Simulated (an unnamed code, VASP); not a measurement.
**Al2Ru in VASP and in the unnamed code**

INCAR

```
SYSTEM = Al2Ru
  ALGO = Normal
  EDIFF = 1E-7
  ENCUT = 520
  ISIF = 2
  ISMEAR = 0
  LASPH = .TRUE.
  LCHARG = .FALSE.
  LREAL = .FALSE.
  LWAVE = .FALSE.
  NBANDS = 29
  NELM = 60
  PREC = Accurate
  SIGMA = 0.03
```

Contents of KPOINTS:

```
k-points
0
G
  10 10 10
  0 0 0
```

POSCAR

```
Al2Ru
1.0
    0.0000000000      3.7505051395      4.1232131840
    2.4930593846      0.0000000000      4.1232131840
    2.4930593846      3.7505051395      0.0000000000
Al Ru
4 2
Direct
    0.0788992938      0.4211007062      0.0788992938
    0.4211007062      0.0788992938      0.4211007062
    0.1711007062      0.8288992938      0.1711007062
    0.8288992938      0.1711007062      0.8288992938
    0.7500000000      0.7500000000      0.7500000000
    0.5000000000      0.5000000000      0.5000000000
```

Input for the unnamed code:

```yaml
crystal:
  lattice:
    - [0.0, 3.7505051395, 4.123213184]
    - [2.4930593846, 0.0, 4.123213184]
    - [2.4930593846, 3.7505051395, 0.0]
  atoms:
    - { symbol: Al, position: [0.0788992938, 0.4211007062, 0.0788992938] }
    - { symbol: Al, position: [0.4211007062, 0.0788992938, 0.4211007062] }
    - { symbol: Al, position: [0.1711007062, 0.8288992938, 0.1711007062] }
    - { symbol: Al, position: [0.8288992938, 0.1711007062, 0.8288992938] }
    - { symbol: Ru, position: [0.75, 0.75, 0.75] }
    - { symbol: Ru, position: [0.5, 0.5, 0.5] }
basis:
  ecutwfc: 420
kpoints:
  mp_grid: { grid: [10, 10, 10] }
hamiltonian:
  xc: lda
  pseudopotentials: { kind: paw, paw: { folder: soft_1 } }
scf:
  occupations: { method: gaussian, width: 0.03 }
output:
  forces: true
  stress: true
  eigenvalues: true
```

Change from the starting cell: volume 12.851 Å^3 an atom, stretch along a over the lengths across it, relative to the relaxed cell 1.1282.

Alike in both runs: task single point; functional LDA; k mesh 10 × 10 × 10; occupations gaussian, width 0.03 eV; no spin polarisation.

|  | VASP | unnamed code |
| --- | --- | --- |
| version | VASP 6.6.1 | unnamed code |
| potentials or method | VASP PAW LDA potentials, release 64 (Al, Ru_pv) | scalar-relativistic, plane waves, PAW |
| plane-wave cutoff (eV) | 520 | 420 |
| valence electrons in the cell | 40 | 44 |

|  | VASP | unnamed code | unnamed code less VASP |
| --- | --- | --- | --- |
| gap on the k mesh at the Fermi level (eV) | 0.41 | 0.42 | +0.006 |
| least direct gap on the mesh (eV) | 1.18 | 1.18 | +0.001 |
| pressure (GPa) | 11.0 | 10.4 | -0.57 |
| traceless stress, the component that is largest in VASP (GPa) | -23.89 | -23.82 | +0.068 |
| rms of the force components (eV/Å) | 0.183 | 0.189 | +0.0068 |

The unnamed code warns that its potentials were made for another functional, while VASP's fit it. LDA's correlation is that of Perdew and Zunger in VASP and of Perdew and Wang (1992) in the unnamed code. Atom by atom the forces differ by 0.007 eV/Å (rms over components). VASP's potentials hold 40 valence electrons a cell and the unnamed code's 44, so a difference there can come from the potentials and not from the codes.

Cost of the runs:

|  | VASP | unnamed code |
| --- | --- | --- |
| wall time | not given | 10 s |
| run on | 1 core | 4 threads |
| processor | Intel Xeon Platinum 8559C (Emerald Rapids) | Arm Neoverse N1 |
| launch command | `mpirun -np 1 vasp_std > vasp.out` | `dft run input.yaml --threads 4 --pin off --max-ram 8192MiB --backend cpu --events-out ev --progress --plain --runs-dir out` |

Each time is that of a single run on a shared host, so it is rough. A run may also have computed things that aren't shown. The unnamed code was a development build.
